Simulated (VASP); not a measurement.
# Ta4C3 (R3m) in VASP: further runs

The runs below take Ta4C3 through single point, with PBEsol.

Program: VASP 6.6.1. These are calculated values, not measurements. Logs are shortened: lines on timing, memory, paths and dates and some standing lists are left out, and cuts for length are marked.

### Step 1. The cell of the first run

Symmetry: R3m, No. 160, trigonal system. The conventional cell has a = 3.039 Å, b = 3.039 Å, c = 29.880 Å, α = 90.00°, β = 90.00°, γ = 120.00°. Within 2.9 Å of Ta (site symmetry 3m) lie 6 C at 2.19 to 2.20 Å. Ta (site symmetry 3m) has 3 C at 2.10 Å within 2.8 Å. Within 2.8 Å of Ta (site symmetry 3m) lie 3 C at 2.14 Å. Within 2.9 Å of Ta (site symmetry 3m) lie 6 C at 2.15 to 2.18 Å. Within 2.8 Å of C (site symmetry 3m) lie 6 Ta at 2.14 to 2.15 Å. C (site symmetry 3m) has 6 Ta at 2.10 to 2.19 Å and 1 C at 2.65 Å within 2.8 Å. C (site symmetry 3m) has 6 Ta at 2.18 to 2.20 Å and 1 C at 2.65 Å within 2.9 Å.

### Step 2. Single point, PBEsol (11.38 Å³/atom)

Contents of INCAR:

```
  PREC = Accurate
  ENCUT = 520
  EDIFF = 1E-7
  ISMEAR = 0
  SIGMA = 0.1
  LREAL = False
  LASPH = True
  NELM = 80
  ALGO = Normal
  ISIF = 2
  LWAVE = False
  LCHARG = False
  GGA = PS
  NBANDS = 37
```

Contents of KPOINTS:

```
Automatic mesh
0
Gamma
  12 12 12
```

Contents of POSCAR:

```
Ta4C3
1.0
    1.5197228887      0.8774124189      9.9601444330
   -1.5197228887      0.8774124189      9.9601444330
    0.0000000000     -1.7548248377      9.9601444330
Ta C
4 3
Direct
    0.3732873452      0.3732873452      0.3732873452
    0.6236542575      0.6236542575      0.6236542575
    0.2103284309      0.2103284309      0.2103284309
    0.7944319482      0.7944319482      0.7944319482
    0.5029134196      0.5029134196      0.5029134196
    0.9958769142      0.9958769142      0.9958769142
    0.0845076943      0.0845076943      0.0845076943
```

Potentials or basis: VASP PAW PBE potentials, release 64 (Ta_pv, C).

Started as:

```bash
$ cat potpaw_PBE.64/Ta_pv/POTCAR potpaw_PBE.64/C/POTCAR > POTCAR
$ mpirun -np 1 vasp_std > vasp.out
```

OUTCAR:

```text
PREC = Accurate
   ENCUT = 520
   EDIFF = 1E-7
   ISMEAR = 0
   LREAL = False
   LASPH = True
   NELM = 80
   ISIF = 2
   GGA = PS

 ion  position               nearest neighbor table
   1  0.373  0.373  0.373-   6 2.19   6 2.19   6 2.19   7 2.20   7 2.20   7 2.20   2 3.04   2 3.04
                             2 3.04   4 3.16   4 3.16   4 3.16
   2  0.624  0.624  0.624-   6 2.10   6 2.10   6 2.10   3 2.97   3 2.97   3 2.97   1 3.04   1 3.04
                             1 3.04
   3  0.210  0.210  0.210-   5 2.14   5 2.14   5 2.14   2 2.97   2 2.97   2 2.97   4 3.03   4 3.03
                             4 3.03
   4  0.794  0.794  0.794-   5 2.15   5 2.15   5 2.15   7 2.18   7 2.18   7 2.18   3 3.03   3 3.03
                             3 3.03   1 3.16   1 3.16   1 3.16
   5  0.503  0.503  0.503-   3 2.14   3 2.14   3 2.14   4 2.15   4 2.15   4 2.15
   6  0.996  0.996  0.996-   2 2.10   2 2.10   2 2.10   1 2.19   1 2.19   1 2.19
   7  0.085  0.085  0.085-   4 2.18   4 2.18   4 2.18   1 2.20   1 2.20   1 2.20

  LATTYP: Found a trigonal (rhomboedric) cell.
 ALAT       =    10.1135496903
 COS(alpha) =     0.9548402448

  Lattice vectors:

 A1 = (   1.5197228887,   0.8774124189,   9.9601444330)
 A2 = (  -1.5197228887,   0.8774124189,   9.9601444330)
 A3 = (   0.0000000000,  -1.7548248377,   9.9601444330)

Analysis of symmetry for initial positions (statically):
=====================================================================
 Subroutine PRICEL returns:
 Original cell was already a primitive cell.

 Routine SETGRP: Setting up the symmetry group for a
 trigonal (rhombohedral) supercell.

 Subroutine GETGRP returns: Found  6 space group operations
 (whereof  6 operations were pure point group operations)
 out of a pool of 12 trial point group operations.

The static configuration has the point symmetry C_3v.

Analysis of symmetry for dynamics (positions and initial velocities):
=====================================================================
 Subroutine PRICEL returns:
 Original cell was already a primitive cell.

 Routine SETGRP: Setting up the symmetry group for a
 trigonal (rhombohedral) supercell.

 Subroutine GETGRP returns: Found  6 space group operations
 (whereof  6 operations were pure point group operations)
 out of a pool of 12 trial point group operations.

The dynamic configuration has the point symmetry C_3v.

 Subroutine INISYM returns: Found  6 space group operations
 (whereof  6 operations are pure point group operations),
 and found     1 'primitive' translations

----------------------------------------------------------------------------------------

                                     Primitive cell

  volume of cell :      79.6866

  direct lattice vectors                    reciprocal lattice vectors
     1.519722889  0.877412419  9.960144433     0.329007350  0.189952482  0.033466717
    -1.519722889  0.877412419  9.960144433    -0.329007350  0.189952482  0.033466717
     0.000000000 -1.754824838  9.960144433     0.000000000 -0.379904964  0.033466717

  length of vectors
    10.113549690 10.113549690 10.113549690     0.381376196  0.381376196  0.381376196

  position of ions in fractional coordinates (direct lattice)
     0.373287345  0.373287345  0.373287345
     0.623654258  0.623654258  0.623654258
     0.210328431  0.210328431  0.210328431
     0.794431948  0.794431948  0.794431948
     0.502913420  0.502913420  0.502913420
     0.995876914  0.995876914  0.995876914
     0.084507694  0.084507694  0.084507694

  ion indices of the primitive-cell ions
   primitive index   ion index
                 1           1
                 2           2
                 3           3
                 4           4
                 5           5
                 6           6
                 7           7

----------------------------------------------------------------------------------------

 KPOINTS: Automatic mesh

Automatic generation of k-mesh.
 Grid dimensions read from file:
 generate k-points for:   12   12   12

 Generating k-lattice:

  Cartesian coordinates                     Fractional coordinates (reciprocal lattice)
     0.027417279  0.015829373  0.002788893     0.083333333  0.000000000  0.000000000
    -0.027417279  0.015829373  0.002788893     0.000000000  0.083333333  0.000000000
     0.000000000 -0.031658747  0.002788893    -0.000000000 -0.000000000  0.083333333

  Length of vectors
     0.031781350  0.031781350  0.031781350

  Shift w.r.t. Gamma in fractional coordinates (k-lattice)
     0.000000000  0.000000000  0.000000000

 Subroutine IBZKPT returns following result:
 ===========================================

 Found    189 irreducible k-points:

 Following reciprocal coordinates:
            Coordinates               Weight
  0.000000  0.000000  0.000000      1.000000
  0.083333 -0.000000  0.000000      6.000000
  0.166667 -0.000000  0.000000      6.000000
  0.250000 -0.000000  0.000000      6.000000
  0.333333 -0.000000  0.000000      6.000000
  0.416667 -0.000000 -0.000000      6.000000
[... 16 lines left out ...]
  0.500000  0.166667  0.000000     12.000000
 -0.416667  0.166667  0.000000     12.000000
 [... further k-points ...]
   k-points           NKPTS =    189   k-points in BZ     NKDIM =    189   number of bands    NBANDS=     37
   number of dos      NEDOS =    301   number of ions     NIONS =      7
   total plane-waves  NPLWV = 512000
   dimension x,y,z NGX =    80 NGY =   80 NGZ =   80
   dimension x,y,z NGXF=   160 NGYF=  160 NGZF=  160
   ions per type =               4   3
   NGX,Y,Z   is equivalent  to a cutoff of  13.15, 13.15, 13.15 a.u.
   NGXF,Y,Z  is equivalent  to a cutoff of  26.30, 26.30, 26.30 a.u.
 SYSTEM =  unknown system
   PREC   = accura    normal or accurate (medium, high low for compatibility)
   ISTART =      0    job   : 0-new  1-cont  2-samecut
   ICHARG =      2    charge: 1-file 2-atom 10-const
   ISPIN  =      1    spin polarized calculation?
   LNONCOLLINEAR =      F non collinear calculations
   LSORBIT =      F    spin-orbit coupling
   LASPH  =      T    aspherical Exc in radial PAW
   ENCUT  =  520.0 eV  38.22 Ry    6.18 a.u.  18.80 18.80 18.80*2*pi/ulx,y,z
   NELM   =     80;   NELMIN=  2; NELMDL= -5     # of ELM steps
   EDIFF  = 0.1E-06   stopping-criterion for ELM
   LREAL  =      F    real-space projection
   EDIFFG = 0.1E-05   stopping-criterion for IOM
   NSW    =      0    number of steps for IOM
   IBRION =     -1    ionic relax: 0-MD 1-quasi-New 2-CG
   NFREE  =      0    steps in history (QN), initial steepest desc. (CG)
   ISIF   =      2    stress and relaxation
   ISYM   =      2    0-nonsym 1-usesym 2-fastsym
   POTIM  = 0.5000    time-step for ionic-motion
   TEBEG  =    0.0;   TEEND  =   0.0 temperature during run
   PSTRESS=    0.0 pullay stress
   NELECT =      56.0000    total number of electrons
   NUPDOWN=      -1.0000    fix difference up-down
   EMIN   =  10.00;   EMAX   =-10.00  energy-range for DOS
   EFERMI =   0.00;   METHOD = LEGACY
   ISMEAR =     0;   SIGMA  =   0.10  broadening in eV -4-tet -1-fermi 0-gaus
   EFERMI_NEDOS =   21; number of points for ismear=-14 and -15
   IALGO  =     38    algorithm
   IMIX   =      4    mixing-type and parameters
     AMIX     =   0.40;   BMIX     =  1.00
     AMIX_MAG =   1.60;   BMIX_MAG =  1.00
  volume/ion in A,a.u.               =      11.38        76.82
  Fermi-wavevector in a.u.,A,eV,Ry     =   1.455490  2.750477 28.823268  2.118450
  Thomas-Fermi vector in A             =   2.572518
   LORBIT       =      0    0 simple, 1 ext, 2 COOP (PROOUT), +10 PAW based schemes
   GGA     = PS    functional components
   LHFCALC =     F    Hartree Fock is set to
   AEXX    =    0.0000 exact exchange contribution
   IVDW    =     0    specifies the selected vdW correction
   LEPSILON=     F    determine dielectric tensor
   LRPA    =     F    only Hartree local field effects (RPA)
 non-spin polarized calculation
 Gauss-broadening in eV      SIGMA  =   0.10
  energy-cutoff  :      520.00
  volume of cell :       79.69
 maximum number of plane-waves:      2168
 NGX is ok and might be reduce to    80

 number of electron      56.0000000 magnetization

 Free energy of the ion-electron system (eV)
  ---------------------------------------------------
  ext. energy  EPLUGINS =         0.00000000
  ---------------------------------------------------
  free energy    TOTEN  =       -83.18467177 eV

  energy without entropy =      -83.17479598  energy(sigma->0) =      -83.17973388

 E-fermi :   7.9160     XC(G=0): -13.4780

 val. band max:        7.9079871508   @ k =  -0.4167   0.5000   0.4167
 cond. band min:       7.9177089605   @ k =   0.0833  -0.0000   0.0000
 fundamental gap:      0.0097218098
 Fermi energy:         7.9159821674

 k-point     1 :       0.0000    0.0000    0.0000
  band No.  band energies     occupation
      1     -27.3551      2.00000
      2     -26.9357      2.00000
      3     -26.6929      2.00000
      4     -26.6929      2.00000
      5     -26.5251      2.00000
      6     -26.4256      2.00000
[... 29 lines left out ...]
     36      10.6787      0.00000
     37      10.6789      0.00000

 k-point     2 :       0.0833   -0.0000    0.0000
  band No.  band energies     occupation
      1     -27.3364      2.00000
      2     -26.9342      2.00000
      3     -26.7523      2.00000
      4     -26.7059      2.00000
      5     -26.5356      2.00000
      6     -26.4572      2.00000
[... 29 lines left out ...]
     36      11.1119      0.00000
     37      11.1543      0.00000
[... 838 lines left out ...]
     36      12.8344      0.00000
     37      13.2242      0.00000

 k-point    24 :      -0.4167    0.1667    0.0000
  band No.  band energies     occupation
      1     -27.4483      2.00000
      2     -27.2174      2.00000
      3     -27.0371      2.00000
      4     -27.0046      2.00000
      5     -26.9399      2.00000
      6     -26.7400      2.00000
[... 29 lines left out ...]
     36      12.8968      0.00000
     37      13.2207      0.00000

 [... further k-points ...]

------------------------ aborting loop because EDIFF is reached ----------------------------------------

  FORCE on cell =-STRESS in cart. coord.  units (eV):
  Direction    XX          YY          ZZ          XY          YZ          ZX
  --------------------------------------------------------------------------------------
  -------------------------------------------------------------------------------------
  Total       11.0203977     11.0203977     11.0299993      0.0000000      0.0000000      0.0000000
  in kB      221.5760324    221.5760324    221.7690821      0.0000000      0.0000000      0.0000000
  external PRESSURE =     221.6403823 kB  Pullay stress =       0.0000000 kB

 VOLUME and BASIS-vectors are now :
 -----------------------------------------------------------------------------
  energy-cutoff  :      520.00
  volume of cell :       79.69
      direct lattice vectors                 reciprocal lattice vectors
     1.519722889  0.877412419  9.960144433     0.329007350  0.189952482  0.033466717
    -1.519722889  0.877412419  9.960144433    -0.329007350  0.189952482  0.033466717
     0.000000000 -1.754824838  9.960144433     0.000000000 -0.379904964  0.033466717

 POSITION                                       TOTAL-FORCE (eV/Angst)
 -----------------------------------------------------------------------------------
      0.00000      0.00000     11.15399         0.000000      0.000000      0.002978
      0.00000      0.00000     18.63506         0.000000     -0.000000     -0.061305
      0.00000      0.00000      6.28470         0.000000      0.000000      0.054583
      0.00000      0.00000     23.73797         0.000000     -0.000000     -0.002186
      0.00000      0.00000     15.02727         0.000000      0.000000      0.005142
      0.00000      0.00000     29.75723         0.000000      0.000000      0.004389
      0.00000      0.00000      2.52513         0.000000     -0.000000     -0.003601
 -----------------------------------------------------------------------------------
    total drift:                                0.000000      0.000000      0.000136

  FREE ENERGIE OF THE ION-ELECTRON SYSTEM (eV)
  ---------------------------------------------------
  free  energy   TOTEN  =       -83.1846717670 eV

  energy  without entropy=      -83.1747959834  energy(sigma->0) =      -83.17973388
```

Wall time 51 min (1 thread of Intel Xeon 6975P-C (Granite Rapids), shared host); peak memory 1.2 GiB.

What came out:

* Free energy: -83.1847 eV
* Pressure: 22.2 GPa
* Largest force: 0.061 eV/Å
* Band gap on the k mesh: zero (bands 28 and 29 overlap by 0.39 eV)

Forces in eV/Å, atoms in the order of the input:
```
Ta   0.000  0.000  0.003
Ta   0.000  0.000 -0.061
Ta   0.000  0.000  0.055
Ta   0.000  0.000 -0.002
C    0.000  0.000  0.005
C    0.000  0.000  0.004
C    0.000  0.000 -0.004
```

Caveat: the cell stands under pressure; the PAW data sets were made with another functional, which shifts forces and pressure a little; spin-orbit coupling is left out, which moves the levels of the heavy elements.

### Step 3. Single point, PBEsol (11.75 Å³/atom)

This run uses another cell than the first one, of 11.75 Å³/atom.

Contents of INCAR:

```
ALGO = Normal
EDIFF = 1E-6
ENCUT = 520
GGA = PS
ISIF = 2
ISMEAR = 0
LASPH = T
LCHARG = F
LREAL = F
LWAVE = F
NBANDS = 37
NELM = 80
PREC = Accurate
SIGMA = 0.1
```

Contents of KPOINTS:

```
k-points
0
Gamma
  12 12 12
```

Contents of POSCAR:

```
Ta4C3
1.0
    1.5358860069      0.8867441995     10.0628351588
   -1.5358860069      0.8867441995     10.0628351588
    0.0000000000     -1.7734883990     10.0628351588
Ta C
4 3
Direct
    0.3733243522      0.3733243522      0.3733243522
    0.6240448668      0.6240448668      0.6240448668
    0.2099901919      0.2099901919      0.2099901919
    0.7944191356      0.7944191356      0.7944191356
    0.5027517728      0.5027517728      0.5027517728
    0.9959439726      0.9959439726      0.9959439726
    0.0845257179      0.0845257179      0.0845257179
```

Potentials or basis: VASP PAW PBE potentials, release 64 (Ta_pv, C).

Started as:

```bash
$ cat potpaw_PBE.64/Ta_pv/POTCAR potpaw_PBE.64/C/POTCAR > POTCAR
$ mpirun -np 1 vasp_std > vasp.out
```

Wall time 49 min (1 thread of Intel Xeon 6975P-C (Granite Rapids), shared host); peak memory 1.2 GiB.

It converged, with:

| Quantity | Value |
| --- | --- |
| Free energy | -83.4419 eV |
| Pressure | 10.6 GPa |
| Largest force | 0.055 eV/Å |
| Band gap on the k mesh | zero (bands 28 and 29 overlap by 0.33 eV) |

Forces in eV/Å, atoms in the order of the input:
```
Ta   0.000  0.000  0.001
Ta   0.000  0.000 -0.055
Ta   0.000  0.000  0.048
Ta   0.000  0.000 -0.001
C    0.000  0.000  0.006
C    0.000  0.000  0.004
C    0.000  0.000 -0.003
```

Levels at points of the mesh, in eV from the Fermi level:
| k point | band 24 | band 25 | band 26 | band 27 | band 28 | band 29 | band 30 | band 31 | band 32 | band 33 |
| --- | --- | --- | --- | --- | --- | --- | --- | --- | --- | --- |
| (0.00, 0.00, 0.00) | -2.56 | -2.42 | -0.76 | -0.50 | -0.50 | 0.77 | 0.77 | 1.32 | 1.32 | 1.32 |
| (0.50, 0.00, 0.00) | -3.59 | -2.27 | -1.85 | -0.69 | -0.29 | 1.64 | 2.20 | 2.21 | 3.71 | 3.94 |
| (0.50, 0.50, 0.00) | -3.84 | -2.47 | -1.80 | -0.71 | -0.06 | 0.96 | 2.64 | 2.96 | 3.61 | 3.74 |
| (0.50, 0.50, 0.50) | -2.45 | -1.66 | -1.42 | -0.52 | -0.52 | 0.62 | 0.62 | 0.94 | 0.94 | 1.47 |

Caveat: the cell stands under pressure; the PAW data sets were made with another functional, which shifts forces and pressure a little; spin-orbit coupling is left out, which moves the levels of the heavy elements.

### Step 4. Single point, PBEsol (12.84 Å³/atom)

This run uses another cell than the first one, of 12.84 Å³/atom.

Contents of INCAR:

```
SYSTEM = Ta4C3
PREC = Accurate ; ENCUT = 800
EDIFF = 1E-6 ; ISMEAR = 0
SIGMA = 0.1 ; LREAL = .FALSE.
LASPH = .TRUE. ; NELM = 120
ALGO = Normal ; ISIF = 2
LWAVE = .FALSE. ; LCHARG = .TRUE.
GGA = PS ; LVHAR = .TRUE.
NBANDS = 37 ; GGA_COMPAT = .FALSE.
KPAR = 8
```

Contents of KPOINTS:

```
Automatic mesh
0
G
  12 12 12
  0 0 0
```

Contents of POSCAR:

```
Ta4C3
1.0
    1.5817823943      0.9132424914     10.3676178798
   -1.5817823943      0.9132424914     10.3676178798
    0.0000000000     -1.8264849820     10.3676178799
Ta C
4 3
Direct
    0.3735147396      0.3735147396      0.3735147396
    0.6254316905      0.6254316905      0.6254316905
    0.2087371642      0.2087371642      0.2087371642
    0.7943511593      0.7943511593      0.7943511593
    0.5022318092      0.5022318092      0.5022318092
    0.9961858590      0.9961858590      0.9961858590
    0.0845475882      0.0845475882      0.0845475882
```

Started as:

```bash
$ cat potpaw_PBE.64/Ta_pv/POTCAR potpaw_PBE.64/C/POTCAR > POTCAR
$ mpirun -np 8 vasp_std > vasp.out
```

Wall time 44 min (8 MPI ranks of AMD EPYC 7R13 (Zen 3), shared host); peak memory 2.3 GiB.

It converged, with:

```
Free energy            : -83.3047 eV
Pressure               : -14.9 GPa
Largest force          : 0.037 eV/Å
Band gap on the k mesh : zero (bands 28 and 29 overlap by 0.20 eV)
```

Forces in eV/Å, atoms in the order of the input:
```
Ta   0.000  0.000  0.001
Ta   0.000  0.000 -0.037
Ta   0.000  0.000  0.031
Ta   0.000  0.000 -0.005
C    0.000  0.000  0.008
C    0.000  0.000  0.003
C    0.000  0.000  0.000
```

Levels at points of the mesh, in eV from the Fermi level:
```tsv
k point	band 25	band 26	band 27	band 28	band 29	band 30	band 31	band 32
(0.00, 0.00, 0.00)	-2.38	-0.72	-0.44	-0.44	0.65	0.65	1.24	1.24
(0.50, 0.00, 0.00)	-2.22	-1.72	-0.67	-0.37	1.56	2.11	2.14	3.25
(0.50, 0.50, 0.00)	-2.36	-1.68	-0.73	-0.15	1.02	2.48	2.74	3.17
(0.50, 0.50, 0.50)	-1.58	-1.30	-0.46	-0.46	0.55	0.55	0.91	0.91
```

Caveat: the cell stands under tension; the PAW data sets were made with another functional, which shifts forces and pressure a little; spin-orbit coupling is left out, which moves the levels of the heavy elements.

### Step 5. Summary

```csv
cell,cutoff (eV),second try,gap on the mesh (eV),pressure (GPa),largest force (eV/Å)
"a = 10.114 Å, angles 17.3°, 7 atoms, atomic positions A",520,-,none,22.2,0.06
"a = 10.218 Å, angles 17.3°, 7 atoms, atomic positions B",520,-,none,10.6,0.05
"a = 10.527 Å, angles 17.3°, 7 atoms, atomic positions C",800,timeout,none,-14.9,0.04
```

Alike in all rows: task single point; level PBEsol; potentials or basis VASP PAW PBE potentials, release 64 (Ta_pv, C); no spin polarisation; k mesh 12 × 12 × 12; smearing gaussian 0.1 eV.

Caveats: the PAW data sets were made with another functional, which shifts forces and pressure a little; spin-orbit coupling is left out, which moves the levels of the heavy elements; the cell stands under pressure (at least some runs); the cell stands under tension (at least some runs).

Total energies depend on the potentials used, so only differences within one code and one set of settings carry meaning.

The gap in the log of VASP goes by the Fermi energy; the results here count the filled bands.